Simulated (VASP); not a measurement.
# Sb in VASP: further runs

Sb is run at these levels: PBE; tasks: single point.

Everything below comes from runs of VASP 6.6.1. Logs are shortened: lines on timing, memory, paths and dates and some standing lists are left out, and cuts for length are marked.

## Step 1: The cell of the first run

The cell holds a slab with vacuum, 2 atoms: a = 4.124 Å, b = 4.124 Å, c = 17.633 Å, α = 90.00°, β = 90.00°, γ = 120.00°.

## Step 2: Single point, PBE

Input file INCAR:

```
SYSTEM = Sb
PREC = Accurate ; ENCUT = 400
EDIFF = 1E-6 ; ISMEAR = -1
SIGMA = 0.05 ; LREAL = .FALSE.
LASPH = .TRUE. ; NELM = 120
ALGO = Normal ; ISIF = 2
LWAVE = .FALSE. ; LCHARG = .FALSE.
LDIPOL = .TRUE. ; IDIPOL = 3
DIPOL = 0.5 0.5 0.500 ; GGA = PE
NBANDS = 12 ; EFIELD = -0.1
GGA_COMPAT = .FALSE. ; NELMDL = -8
```

Input file KPOINTS:

```
regular mesh
0
G
  12 12 1
  0 0 0
```

Input file POSCAR:

```
Sb
1.0
    4.1241789107      0.0000000000      0.0000000000
   -2.0620894553      3.5716437064      0.0000000000
    0.0000000000      0.0000000000     17.6330000000
Sb
2
Direct
    0.3333333333      0.6666666667      0.4536948286
    0.6666666667      0.3333333333      0.5463051714
```

Potentials or basis: VASP PAW PBE potentials, release 64 (Sb).

The run is started by

```sh
$ cat potpaw_PBE.64/Sb/POTCAR > POTCAR
$ mpirun -np 1 vasp_std > vasp.out
```

OUTCAR:

```text
SYSTEM = Sb
   PREC = Accurate
   ENCUT = 400
   EDIFF = 1E-6
   ISMEAR = -1
   LREAL = .FALSE.
   LASPH = .TRUE.
   NELM = 120
   ISIF = 2
   GGA = PE
   NELMDL = -8

 ion  position               nearest neighbor table
   1  0.333  0.667  0.454-   2 2.89   2 2.89   2 2.89
   2  0.667  0.333  0.546-   1 2.89   1 2.89   1 2.89

  LATTYP: Found a hexagonal cell.
 ALAT       =     4.1241789107
 C/A-ratio  =     4.2755177168

  Lattice vectors:

 A1 = (   4.1241789107,   0.0000000000,   0.0000000000)
 A2 = (  -2.0620894553,   3.5716437064,   0.0000000000)
 A3 = (   0.0000000000,   0.0000000000,  17.6330000000)

Analysis of symmetry for initial positions (statically):
=====================================================================
 Subroutine PRICEL returns:
 Original cell was already a primitive cell.

 Routine SETGRP: Setting up the symmetry group for a
 hexagonal supercell.

 Subroutine GETGRP returns: Found 12 space group operations
 (whereof 12 operations were pure point group operations)
 out of a pool of 24 trial point group operations.

The static configuration has the point symmetry D_3d.

Analysis of symmetry for dynamics (positions and initial velocities):
=====================================================================
 An external electric field (EFIELD) may reduce the allowed symmetry operations
 Subroutine PRICEL returns:
 Original cell was already a primitive cell.

 Routine SETGRP: Setting up the symmetry group for a
 hexagonal supercell.

 Subroutine GETGRP returns: Found  6 space group operations
 (whereof  6 operations were pure point group operations)
 out of a pool of 24 trial point group operations.

The dynamic configuration has the point symmetry C_3v.

 Subroutine INISYM returns: Found  6 space group operations
 (whereof  6 operations are pure point group operations),
 and found     1 'primitive' translations

----------------------------------------------------------------------------------------

                                     Primitive cell

  volume of cell :     259.7358

  direct lattice vectors                    reciprocal lattice vectors
     4.124178911  0.000000000  0.000000000     0.242472507  0.139991567  0.000000000
    -2.062089455  3.571643706  0.000000000     0.000000000  0.279983134  0.000000000
     0.000000000  0.000000000 17.633000000     0.000000000  0.000000000  0.056711847

  length of vectors
     4.124178911  4.124178911 17.633000000     0.279983134  0.279983134  0.056711847

  position of ions in fractional coordinates (direct lattice)
     0.333333333  0.666666667  0.453694829
     0.666666667  0.333333333  0.546305171

  ion indices of the primitive-cell ions
   primitive index   ion index
                 1           1
                 2           2

----------------------------------------------------------------------------------------

 KPOINTS: regular mesh

Automatic generation of k-mesh.
 Grid dimensions read from file:
 generate k-points for:   12   12    1

 Generating k-lattice:

  Cartesian coordinates                     Fractional coordinates (reciprocal lattice)
     0.020206042  0.011665964  0.000000000     0.083333333 -0.000000000  0.000000000
     0.000000000  0.023331928  0.000000000     0.000000000  0.083333333  0.000000000
     0.000000000  0.000000000  0.056711847     0.000000000  0.000000000  1.000000000

  Length of vectors
     0.023331928  0.023331928  0.056711847

  Shift w.r.t. Gamma in fractional coordinates (k-lattice)
     0.000000000  0.000000000  0.000000000

 Subroutine IBZKPT returns following result:
 ===========================================

 Found     19 irreducible k-points:

 Following reciprocal coordinates:
            Coordinates               Weight
  0.000000  0.000000  0.000000      1.000000
  0.083333  0.000000  0.000000      6.000000
  0.166667  0.000000  0.000000      6.000000
  0.250000  0.000000  0.000000      6.000000
  0.333333  0.000000  0.000000      6.000000
  0.416667  0.000000  0.000000      6.000000
[... 11 lines left out ...]
  0.333333  0.250000  0.000000     12.000000
  0.333333  0.333333  0.000000      2.000000
   k-points           NKPTS =     19   k-points in BZ     NKDIM =     19   number of bands    NBANDS=     12
   number of dos      NEDOS =    301   number of ions     NIONS =      2
   total plane-waves  NPLWV =  94080
   dimension x,y,z NGX =    28 NGY =   28 NGZ =  120
   dimension x,y,z NGXF=    56 NGYF=   56 NGZF=  240
   ions per type =               2
   NGX,Y,Z   is equivalent  to a cutoff of  11.29, 11.29, 11.31 a.u.
   NGXF,Y,Z  is equivalent  to a cutoff of  22.57, 22.57, 22.63 a.u.
 SYSTEM =  Sb
   PREC   = accura    normal or accurate (medium, high low for compatibility)
   ISTART =      0    job   : 0-new  1-cont  2-samecut
   ICHARG =      2    charge: 1-file 2-atom 10-const
   ISPIN  =      1    spin polarized calculation?
   LNONCOLLINEAR =      F non collinear calculations
   LSORBIT =      F    spin-orbit coupling
   LASPH  =      T    aspherical Exc in radial PAW
   ENCUT  =  400.0 eV  29.40 Ry    5.42 a.u.   6.73  6.73 28.75*2*pi/ulx,y,z
   NELM   =    120;   NELMIN=  2; NELMDL= -8     # of ELM steps
   EDIFF  = 0.1E-05   stopping-criterion for ELM
   LREAL  =      F    real-space projection
   EDIFFG = 0.1E-04   stopping-criterion for IOM
   NSW    =      0    number of steps for IOM
   IBRION =     -1    ionic relax: 0-MD 1-quasi-New 2-CG
   NFREE  =      0    steps in history (QN), initial steepest desc. (CG)
   ISIF   =      2    stress and relaxation
   ISYM   =      2    0-nonsym 1-usesym 2-fastsym
   POTIM  = 0.5000    time-step for ionic-motion
   TEBEG  =    0.0;   TEEND  =   0.0 temperature during run
   PSTRESS=    0.0 pullay stress
   NELECT =      10.0000    total number of electrons
   NUPDOWN=      -1.0000    fix difference up-down
   EMIN   =  10.00;   EMAX   =-10.00  energy-range for DOS
   EFERMI =   0.00;   METHOD = LEGACY
   ISMEAR =    -1;   SIGMA  =   0.05  broadening in eV -4-tet -1-fermi 0-gaus
   EFERMI_NEDOS =   21; number of points for ismear=-14 and -15
   IALGO  =     38    algorithm
   IMIX   =      4    mixing-type and parameters
     AMIX     =   0.40;   BMIX     =  1.00
     AMIX_MAG =   1.60;   BMIX_MAG =  1.00
  volume/ion in A,a.u.               =     129.87       876.39
  Fermi-wavevector in a.u.,A,eV,Ry     =   0.552795  1.044631  4.157702  0.305582
  Thomas-Fermi vector in A             =   1.585390
   LORBIT       =      0    0 simple, 1 ext, 2 COOP (PROOUT), +10 PAW based schemes
   GGA     = PE    functional components
   LHFCALC =     F    Hartree Fock is set to
   AEXX    =    0.0000 exact exchange contribution
   IVDW    =     0    specifies the selected vdW correction
   LEPSILON=     F    determine dielectric tensor
   LRPA    =     F    only Hartree local field effects (RPA)
 non-spin polarized calculation
  energy-cutoff  :      400.00
  volume of cell :      259.74
 maximum number of plane-waves:      4749
 NGX is ok and might be reduce to    28
   NGX = 13   NGY = 13   NGZ = 57

 number of electron      10.0000001 magnetization

 dipolmoment           0.000000      0.000000     -0.036892 electrons x Angstroem

 Free energy of the ion-electron system (eV)
  ---------------------------------------------------
  ext. energy  EPLUGINS =         0.00000000
  ---------------------------------------------------
  free energy    TOTEN  =        -8.10812113 eV

  energy without entropy =       -8.10812098  energy(sigma->0) =       -8.10812105

 E-fermi :  -1.6009     XC(G=0):  -3.0354

 val. band max:       -2.2304158002   @ k =   0.0000   0.0000   0.0000
 cond. band min:      -0.9091768586   @ k =   0.3333   0.0000   0.0000
 fundamental gap:      1.3212389416
 Fermi energy:        -1.6009483737

 k-point     1 :       0.0000    0.0000    0.0000
  band No.  band energies     occupation
      1     -13.4663      2.00000
      2      -8.4606      2.00000
      3      -2.7525      2.00000
      4      -2.2304      1.99999
      5      -2.2304      1.99999
      6      -0.6756      0.00000
      7       0.5781      0.00000
      8       0.5781      0.00000
      9       1.9874      0.00000
     10       2.4472      0.00000
     11       3.3532      0.00000
     12       4.2767      0.00000

 k-point     2 :       0.0833    0.0000    0.0000
  band No.  band energies     occupation
      1     -13.3929      2.00000
      2      -8.4601      2.00000
      3      -2.9509      2.00000
      4      -2.7212      2.00000
      5      -2.3983      2.00000
      6      -0.1677      0.00000
      7       0.4834      0.00000
      8       0.7429      0.00000
      9       2.0812      0.00000
     10       2.5352      0.00000
     11       3.4272      0.00000
     12       4.3584      0.00000

 k-point     3 :       0.1667    0.0000    0.0000
  band No.  band energies     occupation
      1     -13.1753      2.00000
      2      -8.4935      2.00000
      3      -4.0041      2.00000
      4      -2.7719      2.00000
      5      -2.6621      2.00000
      6      -0.4314      0.00000
      7       1.0613      0.00000
      8       1.0662      0.00000
      9       2.3277      0.00000
     10       2.7705      0.00000
     11       3.5694      0.00000
     12       4.3860      0.00000
[... 211 lines left out ...]
 k-point    18 :       0.3333    0.2500    0.0000
  band No.  band energies     occupation
      1     -11.1708      2.00000
      2     -10.2060      2.00000
      3      -5.5425      2.00000
      4      -4.3179      2.00000
      5      -3.6204      2.00000
      6      -0.4590      0.00000
      7       1.0421      0.00000
      8       1.4926      0.00000
      9       4.0396      0.00000
     10       4.6056      0.00000
     11       4.8758      0.00000
     12       5.2317      0.00000

 k-point    19 :       0.3333    0.3333    0.0000
  band No.  band energies     occupation
      1     -10.6790      2.00000
      2     -10.6780      2.00000
      3      -5.7110      2.00000
      4      -3.9668      2.00000
      5      -3.9572      2.00000
      6      -0.6535      0.00000
      7       1.4087      0.00000
      8       1.4091      0.00000
      9       4.4107      0.00000
     10       4.9869      0.00000
     11       5.0911      0.00000
     12       5.5096      0.00000

------------------------ aborting loop because EDIFF is reached ----------------------------------------

 vacuum level on the upper side and lower side of the slab       (xc-potential included)         0.535        -0.771

  FORCE on cell =-STRESS in cart. coord.  units (eV):
  Direction    XX          YY          ZZ          XY          YZ          ZX
  --------------------------------------------------------------------------------------
  -------------------------------------------------------------------------------------
  Total        0.0160677      0.0160677      0.1341339      0.0000000      0.0000000      0.0000000
  in kB        0.0991135      0.0991135      0.8274031      0.0000000      0.0000000      0.0000000
  external PRESSURE =       0.3418767 kB  Pullay stress =       0.0000000 kB

 VOLUME and BASIS-vectors are now :
 -----------------------------------------------------------------------------
  energy-cutoff  :      400.00
  volume of cell :      259.74
      direct lattice vectors                 reciprocal lattice vectors
     4.124178911  0.000000000  0.000000000     0.242472507  0.139991567  0.000000000
    -2.062089455  3.571643706  0.000000000     0.000000000  0.279983134  0.000000000
     0.000000000  0.000000000 17.633000000     0.000000000  0.000000000  0.056711847

 POSITION                                       TOTAL-FORCE (eV/Angst)
 -----------------------------------------------------------------------------------
     -0.00000      2.38110      8.00000        -0.000000      0.000000     -0.086959
      2.06209      1.19055      9.63300         0.000000      0.000000      0.086959
 -----------------------------------------------------------------------------------
    total drift:                                0.000000     -0.000000      0.000005

  FREE ENERGIE OF THE ION-ELECTRON SYSTEM (eV)
  ---------------------------------------------------
  free  energy   TOTEN  =        -8.1081211311 eV

  energy  without entropy=       -8.1081209782  energy(sigma->0) =       -8.10812105

 vacuum level on the upper side and lower side of the slab         3.274         2.018
```

Run time: 53 s. Hardware: 1 thread of Intel Xeon 8481C, shared host; peak memory 0.27 GiB.

What came out:

| Item | Value |
| --- | --- |
| Free energy | -8.1081 eV |
| Largest force | 0.087 eV/Å |
| Band gap on the k mesh | 1.32 eV (least direct gap 1.55 eV) |

Forces in eV/Å, atoms in the order of the input:
```
Sb   0.000  0.000 -0.087
Sb   0.000  0.000  0.087
```

Levels at points of the mesh, in eV from the valence-band top:
| k point | band 3 | band 4 | band 5 | band 6 | band 7 | band 8 |
| --- | --- | --- | --- | --- | --- | --- |
| (0.00, 0.00, 0.00) | -0.52 | 0.00 | 0.00 | 1.55 | 2.81 | 2.81 |
| (0.50, 0.00, 0.00) | -2.88 | -1.54 | -1.40 | 1.65 | 2.52 | 3.60 |

Caveat: spin-orbit coupling is left out, which moves the levels of the heavy elements.

(Continued in part 2 of 2.)
